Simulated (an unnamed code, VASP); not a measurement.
## Two plane-wave programs on NbC

File INCAR:

```
SYSTEM = NbC
  ALGO = Normal
  EDIFF = 1E-6
  ENCUT = 600
  GGA = PE
  GGA_COMPAT = .FALSE.
  ISIF = 2
  ISMEAR = 0
  LASPH = .TRUE.
  LCHARG = .TRUE.
  LELF = .TRUE.
  LREAL = .FALSE.
  LVHAR = .TRUE.
  LWAVE = .FALSE.
  NBANDS = 16
  NELM = 120
  PREC = Accurate
  SIGMA = 0.03
```

The input KPOINTS:

```
k-points
0
G
  10 10 10
  0 0 0
```

The input POSCAR:

```
NbC
1.0
    0.0000000000      2.2345500000      2.2345500000
    2.2345500000      0.0000000000      2.2345500000
    2.2345500000      2.2345500000      0.0000000000
Nb C
1 1
Direct
    0.0000000000      0.0000000000      0.0000000000
    0.5000000000      0.5000000000      0.5000000000
```

Contents of input.yaml:

```yaml
crystal:
  lattice:
    - [0.0, 2.23455, 2.23455]
    - [2.23455, 0.0, 2.23455]
    - [2.23455, 2.23455, 0.0]
  atoms:
    - { symbol: Nb, position: [0.0, 0.0, 0.0] }
    - { symbol: C, position: [0.5, 0.5, 0.5] }
hamiltonian:
  xc: pbe
  pseudopotentials: { kind: paw }
kpoints:
  mp_grid: { grid: [10, 10, 10] }
scf:
  occupations: { method: gaussian, width: 0.03 }
output:
  forces: true
  stress: true
  eigenvalues: true
```

Alike in both runs: task single point; functional PBE; k mesh 10 × 10 × 10; occupations gaussian, width 0.03 eV; no spin polarisation.

```csv
,VASP,unnamed code
version,VASP 6.6.1,unnamed code
potentials or method,"VASP PAW PBE potentials, release 64 (Nb_sv, C)",unnamed-code PAW
plane-wave cutoff (eV),600,420
valence electrons in the cell,17,17
```

```csv
,VASP,unnamed code,unnamed code less VASP
gap on the k mesh at the Fermi level (eV),none,none,-
pressure (GPa),2.5,3.2,+0.66
```

A gap of «none» marks a metal or a gap that the smearing closes. The functional is the same, so the differences come from potentials, cutoffs and numerics.

Time and hardware:

|  | VASP | unnamed code |
| --- | --- | --- |
| wall time | not given | 0.65 s |
| run on | 1 core | 2 threads |
| processor | Intel Xeon Platinum 8375C (Ice Lake) | Arm Neoverse V1 |
| launch command | `mpirun -np 1 vasp_std > vasp.out` | `dft run input.yaml --threads 2 --pin off --max-ram 5632MiB --backend cpu --events-out ev --progress --plain --runs-dir out` |

Each time is that of a single run on a host shared with other jobs, which can slow it. A run may also have computed things that aren't shown. The unnamed code was a development build. These times show the scale of the cost.
